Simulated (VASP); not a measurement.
Here is a VASP 6.6.1 calculation.

The input INCAR:

```
SYSTEM = Ta9N8
  PREC = Accurate
  ENCUT = 520
  EDIFF = 1E-6
  ISMEAR = 0
  SIGMA = 0.1
  LREAL = Auto
  LASPH = .True.
  NELM = 80
  ALGO = Normal
  ISIF = 2
  LWAVE = .False.
  LCHARG = .True.
  LDIPOL = .True.
  IDIPOL = 3
  DIPOL = 0.5 0.5 0.500
  GGA = PS
  LELF = .True.
  LVHAR = .True.
  LVACPOTAV = .True.
  NBANDS = 162
  LUSENCCL = .False.
```

File KPOINTS:

```
Automatic mesh
0
Gamma
  7 6 1
  0 0 0
```

File POSCAR:

```
Ta9N8
1.0
    5.0047014719      0.0000000000      0.0000000000
    0.0000000000      6.5343660552      0.0000000000
    0.0000000000      0.0000000000     25.3664646619
Ta N
18 16
Direct
    0.4975168059      0.8846471812      0.3027545947
    0.0024831941      0.3846471812      0.3027545947
    0.0050269805      0.8124874901      0.3462262048
    0.4949730195      0.3124874901      0.3462262048
    0.4967130675      0.7110009817      0.3966472302
    0.0032869325      0.2110009817      0.3966472302
   -0.0004765180      0.6092620251      0.4492285181
    0.5004765180      0.1092620251      0.4492285181
    0.5000000016      0.5111583657      0.5000000009
   -0.0000000016      0.0111583657      0.5000000009
    0.0004765224      0.4130547081      0.5507714792
    0.4995234776      0.9130547081      0.5507714792
    0.5032869165      0.3113157541      0.6033527704
   -0.0032869165      0.8113157541      0.6033527704
   -0.0050270092      0.2098292380      0.6537738003
    0.5050270092      0.7098292380      0.6537738003
    0.5024831445      0.1376695082      0.6972454073
   -0.0024831445      0.6376695082      0.6972454073
    0.1865619097      0.1050589539      0.3194629338
    0.3134380903      0.6050589539      0.3194629338
    0.6632202304      0.0084835185      0.3718517428
    0.8367797696      0.5084835185      0.3718517428
    0.1638407506      0.9088191324      0.4240272264
    0.3361592494      0.4088191324      0.4240272264
    0.6669638885      0.8092817555      0.4744228906
    0.8330361115      0.3092817555      0.4744228906
    0.1669638979      0.7130349798      0.5255771074
    0.3330361021      0.2130349798      0.5255771074
    0.6638407471      0.6134976103      0.5759727746
    0.8361592529      0.1134976103      0.5759727746
    0.1632202400      0.5138332247      0.6281482609
    0.3367797600      0.0138332247      0.6281482609
    0.6865618675      0.4172577740      0.6805370575
    0.8134381325      0.9172577740      0.6805370575
```

Potentials or basis: VASP PAW PBE potentials, release 64 (Ta_pv, N).

Launch:

```sh
$ cat potpaw_PBE.64/Ta_pv/POTCAR potpaw_PBE.64/N/POTCAR > POTCAR
$ mpirun -np 1 vasp_std > vasp.out
```

Task: Predict the largest force.

Result: 0.067 eV/Å.

Task: Predict the band gap on the k mesh.

Result: Zero (bands 139 and 140 overlap by 0.67 eV).

Forces in eV/Å, atoms in the order of the input:
```
Ta   0.033 -0.008 -0.058
Ta  -0.033 -0.008 -0.058
Ta  -0.022  0.006 -0.022
Ta   0.022  0.006 -0.022
Ta  -0.002 -0.004  0.019
Ta   0.002 -0.004  0.019
Ta  -0.001  0.017 -0.003
Ta   0.001  0.017 -0.003
Ta   0.000  0.000  0.000
Ta   0.000  0.000  0.000
Ta   0.001 -0.017  0.003
Ta  -0.001 -0.017  0.003
Ta   0.002  0.004 -0.019
Ta  -0.002  0.004 -0.019
Ta   0.022 -0.006  0.022
Ta  -0.022 -0.006  0.022
Ta  -0.033  0.008  0.058
Ta   0.033  0.008  0.058
N   -0.016 -0.013 -0.010
N    0.016 -0.013 -0.010
N   -0.007  0.013 -0.008
N    0.007  0.013 -0.008
N   -0.002 -0.004 -0.004
N    0.002 -0.004 -0.004
N   -0.002 -0.003 -0.001
N    0.002 -0.003 -0.001
N   -0.002  0.003  0.001
N    0.002  0.003  0.001
N   -0.002  0.004  0.004
N    0.002  0.004  0.004
N   -0.007 -0.013  0.008
N    0.007 -0.013  0.008
N   -0.016  0.013  0.010
N    0.016  0.013  0.010
```

Caveat: the PAW data sets were made with another functional, which shifts forces and pressure a little; spin-orbit coupling is left out, which moves the levels of the heavy elements.

Run time: the PBEsol single point behind this (34 atoms in its input) took 9.9 min (wall time) on one NVIDIA H100 GPU, with one MPI rank of AMD EPYC 7R13 (Zen 3). The host and GPU were shared with other jobs.
